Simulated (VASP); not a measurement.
# Cu (P6/mmm) in VASP: notebook

Cu is run at these levels: PBE+D4, PBE; tasks: single point, relaxation of shape and atoms at fixed volume.

All numbers are computed with VASP 6.6.1; they aren't measurements. Logs are shortened: lines on timing, memory, paths and dates and some standing lists are left out, and cuts for length are marked.

### 1 The cell of the first run

The structure is hexagonal, space group P6/mmm (No. 191). Conventional cell: a = 2.200 Å, b = 2.200 Å, c = 2.111 Å, α = 90.00°, β = 90.00°, γ = 120.00°. Within 2.8 Å of Cu (site symmetry 6/mmm) lie 8 Cu at 2.11 to 2.20 Å.

This isn't the form of Cu at room conditions, which is fcc.

### 2 Single point, PBE+D4

Contents of INCAR:

```
SYSTEM = Cu
ALGO     = Normal         ! electronic algorithm
EDIFF    = 1E-6           ! SCF threshold, eV
ENCUT    = 600            ! plane-wave cutoff, eV
GGA      = PE             ! functional
GGA_COMPAT= .False.      
ISIF     = 2              ! what is computed and relaxed
ISMEAR   = -1             ! smearing method
IVDW     = 13             ! dispersion correction
LASPH    = .True.         ! aspherical terms in the spheres
LCHARG   = .False.        ! write CHGCAR
LREAL    = .False.        ! projectors in reciprocal space
LWAVE    = .False.        ! write WAVECAR
NBANDS   = 12             ! bands
NELM     = 120            ! most SCF steps
PREC     = Accurate       ! precision mode
SIGMA    = 0.05           ! smearing width, eV
```

Contents of KPOINTS:

```
k-points
0
Gamma
  17 17 16
  0 0 0
```

Contents of POSCAR:

```
Cu
1.0
    2.1998876959      0.0000000000      0.0000000000
   -1.0999438479      1.9051586302      0.0000000000
    0.0000000000      0.0000000000      2.1109869075
Cu
1
Direct
    0.0000000000      0.0000000000      0.0000000000
```

Potentials or basis: VASP PAW PBE potentials, release 64 (Cu).

Launch:

```console
> cat potpaw_PBE.64/Cu/POTCAR > POTCAR
> mpirun -np 1 vasp_std > vasp.out
```

OUTCAR:

```text
SYSTEM = Cu
   EDIFF = 1E-6
   ENCUT = 600
   GGA = PE
   ISIF = 2
   ISMEAR = -1
   IVDW = 13
   LASPH = .True.
   LREAL = .False.
   NELM = 120
   PREC = Accurate

 ion  position               nearest neighbor table
   1  0.000  0.000  0.000-

  LATTYP: Found a hexagonal cell.
 ALAT       =     2.1998876959
 C/A-ratio  =     0.9595884878

  Lattice vectors:

 A1 = (   2.1998876959,   0.0000000000,   0.0000000000)
 A2 = (  -1.0999438479,   1.9051586302,   0.0000000000)
 A3 = (   0.0000000000,   0.0000000000,   2.1109869075)

Analysis of symmetry for initial positions (statically):
=====================================================================
 Subroutine PRICEL returns:
 Original cell was already a primitive cell.

 Routine SETGRP: Setting up the symmetry group for a
 hexagonal supercell.

 Subroutine GETGRP returns: Found 24 space group operations
 (whereof 24 operations were pure point group operations)
 out of a pool of 24 trial point group operations.

The static configuration has the point symmetry D_6h.

Analysis of symmetry for dynamics (positions and initial velocities):
=====================================================================
 Subroutine PRICEL returns:
 Original cell was already a primitive cell.

 Routine SETGRP: Setting up the symmetry group for a
 hexagonal supercell.

 Subroutine GETGRP returns: Found 24 space group operations
 (whereof 24 operations were pure point group operations)
 out of a pool of 24 trial point group operations.

The dynamic configuration has the point symmetry D_6h.

 Subroutine INISYM returns: Found 24 space group operations
 (whereof 24 operations are pure point group operations),
 and found     1 'primitive' translations

----------------------------------------------------------------------------------------

                                     Primitive cell

  volume of cell :       8.8474

  direct lattice vectors                    reciprocal lattice vectors
     2.199887696  0.000000000  0.000000000     0.454568659  0.262445338  0.000000000
    -1.099943848  1.905158630  0.000000000     0.000000000  0.524890675  0.000000000
     0.000000000  0.000000000  2.110986908     0.000000000  0.000000000  0.473712081

  length of vectors
     2.199887696  2.199887696  2.110986908     0.524890675  0.524890675  0.473712081

[... 83 lines left out ...]
   NFREE  =      0    steps in history (QN), initial steepest desc. (CG)
   ISIF   =      2    stress and relaxation
   ISYM   =      2    0-nonsym 1-usesym 2-fastsym
   POTIM  = 0.5000    time-step for ionic-motion
   TEBEG  =    0.0;   TEEND  =   0.0 temperature during run
   PSTRESS=    0.0 pullay stress
   NELECT =      11.0000    total number of electrons
   NUPDOWN=      -1.0000    fix difference up-down
   EMIN   =  10.00;   EMAX   =-10.00  energy-range for DOS
   EFERMI =   0.00;   METHOD = LEGACY
   ISMEAR =    -1;   SIGMA  =   0.05  broadening in eV -4-tet -1-fermi 0-gaus
   EFERMI_NEDOS =   21; number of points for ismear=-14 and -15
   IALGO  =     38    algorithm
   IMIX   =      4    mixing-type and parameters
     AMIX     =   0.40;   BMIX     =  1.00
     AMIX_MAG =   1.60;   BMIX_MAG =  1.00
  volume/ion in A,a.u.               =       8.85        59.71
  Fermi-wavevector in a.u.,A,eV,Ry     =   1.760354  3.326587 42.162359  3.098846
  Thomas-Fermi vector in A             =   2.829136
   LORBIT       =      0    0 simple, 1 ext, 2 COOP (PROOUT), +10 PAW based schemes
   GGA     = PE    functional components
   LHFCALC =     F    Hartree Fock is set to
   AEXX    =    0.0000 exact exchange contribution
   IVDW    =    13    specifies the selected vdW correction
   LEPSILON=     F    determine dielectric tensor
   LRPA    =     F    only Hartree local field effects (RPA)
 non-spin polarized calculation
  energy-cutoff  :      600.00
  volume of cell :        8.85
 maximum number of plane-waves:       315
 NGX is ok and might be reduce to    18

 number of electron      10.9999993 magnetization

 Free energy of the ion-electron system (eV)
  ---------------------------------------------------
  ext. energy  EPLUGINS =         0.00000000
  ---------------------------------------------------
  free energy    TOTEN  =        -2.40170629 eV

  energy without entropy =       -2.40038675  energy(sigma->0) =       -2.40104652

 E-fermi :  11.8320     XC(G=0): -14.4394

 val. band max:       11.7912780483   @ k =   0.1765   0.0588   0.4375
 cond. band min:      11.8340959701   @ k =   0.1765   0.0000   0.5000
 fundamental gap:      0.0428179218
 Fermi energy:        11.8319911779

 k-point     1 :       0.0000    0.0000    0.0000
  band No.  band energies     occupation
      1       0.0828      2.00000
      2       5.5183      2.00000
      3       7.6418      2.00000
      4       7.6418      2.00000
      5      10.0494      2.00000
      6      10.0494      2.00000
      7      33.1871      0.00000
      8      37.1100      0.00000
      9      39.0348      0.00000
     10      42.1861      0.00000
     11      42.1861      0.00000
     12      44.1334      0.00000
[... 331 lines left out ...]
 k-point    24 :       0.1765    0.1765    0.0000
  band No.  band energies     occupation
      1       3.7416      2.00000
      2       6.3051      2.00000
      3       6.4693      2.00000
      4       9.1011      2.00000
      5       9.7040      2.00000
      6       9.7551      2.00000
      7      26.1592      0.00000
      8      27.3040      0.00000
      9      38.4775      0.00000
     10      40.0237      0.00000
     11      44.8750      0.00000
     12      48.5919      0.00000

 [... further k-points ...]

------------------------ aborting loop because EDIFF is reached ----------------------------------------

  DFT-D4 for vdW energy calculation

  Edisp (eV):   -0.72484

  FORCE on cell =-STRESS in cart. coord.  units (eV):
  Direction    XX          YY          ZZ          XY          YZ          ZX
  --------------------------------------------------------------------------------------
  -------------------------------------------------------------------------------------
  Total       5.95371     5.95371     5.91765     0.00000    -0.00000     0.00000
  in kB    1078.15506  1078.15506  1071.62423     0.00000    -0.00000     0.00000
  external pressure =     1075.98 kB  Pullay stress =        0.00 kB

 VOLUME and BASIS-vectors are now :
 -----------------------------------------------------------------------------
  energy-cutoff  :      600.00
  volume of cell :        8.85
      direct lattice vectors                 reciprocal lattice vectors
     2.199887696  0.000000000  0.000000000     0.454568659  0.262445338  0.000000000
    -1.099943848  1.905158630  0.000000000     0.000000000  0.524890675  0.000000000
     0.000000000  0.000000000  2.110986908     0.000000000  0.000000000  0.473712081

 POSITION                                       TOTAL-FORCE (eV/Angst)
 -----------------------------------------------------------------------------------
      0.00000      0.00000      0.00000         0.000000      0.000000      0.000000
 -----------------------------------------------------------------------------------
    total drift:                               -0.000000      0.000000      0.000000

  FREE ENERGIE OF THE ION-ELECTRON SYSTEM (eV)
  ---------------------------------------------------
  free  energy   TOTEN  =        -3.1265469283 eV

  energy  without entropy=       -3.1252273890  energy(sigma->0) =       -3.12588716
```

stdout:

```text
POSCAR found type information on POSCAR Cu
 POSCAR found :  1 types and       1 ions
 scaLAPACK will be used
 LDA part: xc-table for (Slater+PW92), standard interpolation
 POSCAR, INCAR and KPOINTS ok, starting setup
 FFT: planning ... GRIDC
 FFT: planning ... GRID_SOFT
 FFT: planning ... GRID
 WAVECAR not read
 entering main loop
```

It took 21 s on 1 thread of Intel Xeon 8481C, shared host; peak memory 0.15 GiB.

What came out:

```
Free energy                : -3.1265 eV
Pressure                   : 107.6 GPa
Band gap on the k mesh     : zero (an odd number of electrons rules out a gap without spin polarisation)
Dispersion energy per atom : -0.725 eV
```

Caveat: the cell stands under pressure.

### 3 Relaxation of shape and atoms at fixed volume, PBE

This run uses another cell than the first one, of 10.93 Å³/atom.

Contents of INCAR:

```
PREC     = Accurate       # precision mode
ENCUT    = 600            # plane-wave cutoff, eV
EDIFF    = 1E-7           # SCF threshold, eV
ISMEAR   = -1             # smearing method
SIGMA    = 0.05           # smearing width, eV
LREAL    = False          # projectors in reciprocal space
LASPH    = True           # aspherical terms in the spheres
NELM     = 120            # most SCF steps
ALGO     = Normal         # electronic algorithm
ISIF     = 4              # what is computed and relaxed
LWAVE    = False          # write WAVECAR
LCHARG   = False          # write CHGCAR
GGA      = PE             # functional
IBRION   = 2              # ionic algorithm
NSW      = 50             # ionic steps
EDIFFG   = -0.005         # ionic threshold
GGA_COMPAT= False        
NELMIN   = 4
```

Contents of KPOINTS:

```
Automatic mesh
0
Gamma
  17 17 16
```

Contents of POSCAR:

```
Cu
1.0
    2.3492291080      0.0000000000      0.0000000000
   -1.1746145540      2.0344920868      0.0000000000
    0.0000000000      0.0000000000      2.2866841839
Cu
1
Direct
    0.0000000000      0.0000000000      0.0000000000
```

Potentials or basis: VASP PAW PBE potentials, release 64 (Cu).

Launch:

```console
> cat potpaw_PBE.64/Cu/POTCAR > POTCAR
> mpirun -np 1 vasp_std > vasp.out
```

It took 45 s on 1 thread of Intel Xeon 8481C, shared host; peak memory 0.16 GiB.

It converged, with:

- Free energy: -3.2889 eV
- Energy gained by relaxing: 1.0 meV/atom
- Ionic steps: 3
- Pressure after relaxing: 32.2 GPa
- Band gap on the k mesh: zero (an odd number of electrons rules out a gap without spin polarisation)

Step by step:
| step | energy change (eV) | largest force (eV/Å) | pressure (GPa) | volume (Å³) |
| --- | --- | --- | --- | --- |
| 1 | 0.0000 | 0.0000 | 32.38 | 10.93 |
| 2 | -0.0002 | 0.0000 | 32.16 | 10.93 |
| 3 | -0.0010 | 0.0000 | 32.22 | 10.93 |

Final structure:
```xyz
1
Lattice="2.3562 0.0000 0.0000 -1.1781 2.0406 0.0000 0.0000 0.0000 2.2731" Properties=species:S:1:pos:R:3 pbc="T T T"
Cu    0.0000    0.0000    0.0000
```

Levels at points of the mesh, in eV from the Fermi level:
```tsv
k point	band 4	band 5	band 6	band 7	band 8	band 9
(0.00, 0.00, 0.00)	-3.30	-1.57	-1.57	18.74	23.70	23.79
(0.00, 0.00, 0.50)	-2.51	-2.46	-2.46	2.37	28.72	31.36
```

The gap in the log of VASP goes by the Fermi energy; the results here count the filled bands.